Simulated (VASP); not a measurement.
Here is a VASP 6.6.1 calculation.

The input INCAR:

```
PREC = Accurate
ENCUT = 600
EDIFF = 1E-7
ISMEAR = 0
SIGMA = 0.1
LREAL = F
LASPH = T
NELM = 100
ALGO = Normal
ISIF = 3
LWAVE = F
LCHARG = F
GGA = PE
IBRION = 2
NSW = 90
EDIFFG = -0.04
```

File KPOINTS:

```
Automatic mesh
0
Gamma
  6 6 2
```

The input POSCAR:

```
Cd2SnO3
1.0
    4.0925967300      0.0000000000      0.0000000000
   -2.0462983600      3.5442927300      0.0000000000
    0.0000000000      0.0000000000      8.2605222400
Cd Sn O
2 1 3
Direct
    0.6666666700      0.3333333300      0.2494100000
    0.6666666700      0.3333333300      0.7505900000
    0.0000000000      0.0000000000      0.0000000000
    0.0000000000      0.0000000000      0.5000000000
    0.3333333300      0.6666666700      0.0000000000
    0.3333333300      0.6666666700      0.5000000000
```

Potentials or basis: VASP PAW PBE potentials, release 64 (Cd, Sn_d, O).

Run with:

```bash
$ cat potpaw_PBE.64/Cd/POTCAR potpaw_PBE.64/Sn_d/POTCAR potpaw_PBE.64/O/POTCAR > POTCAR
$ mpirun -np 1 vasp_std > vasp.out
```

Q: What does it give for the relaxed cell?

A: a = 3.793 Å, b = 3.793 Å, c = 7.947 Å, α = 90.00°, β = 90.00°, γ = 120.00°.

Q: What does it give for the space group after relaxing (to 0.1 Å)?

A: P-6m2 (No. 187).

The path:
```csv
step,energy change (eV),largest force (eV/Å),pressure (GPa),volume (Å³)
1,0.0000,1.8631,-8.10,119.82
2,-1.0362,2.3911,-3.11,103.14
3,-1.3200,2.6668,5.68,91.50
4,-1.9516,1.6919,7.94,88.75
5,-2.1180,0.1952,13.56,86.07
6,-2.5557,0.6976,2.09,97.70
7,-2.5573,0.6497,2.58,96.92
8,-2.6054,0.0601,0.19,98.82
9,-2.6063,0.0216,-0.17,99.14
10,-2.6077,0.0242,-0.01,99.00
```

Caveat: the k points lie up to 0.40 Å⁻¹ apart in the final cell, too coarse for converged energies and pressures of a metal; the volume moved by over 15 % at a fixed basis, so the end points are rough.

Timing: the PBE cell relaxation behind this (6 atoms in its input) needed 15 min on one MPI rank of AMD EPYC 7R13 (Zen 3). The host was shared, so the time is rough.
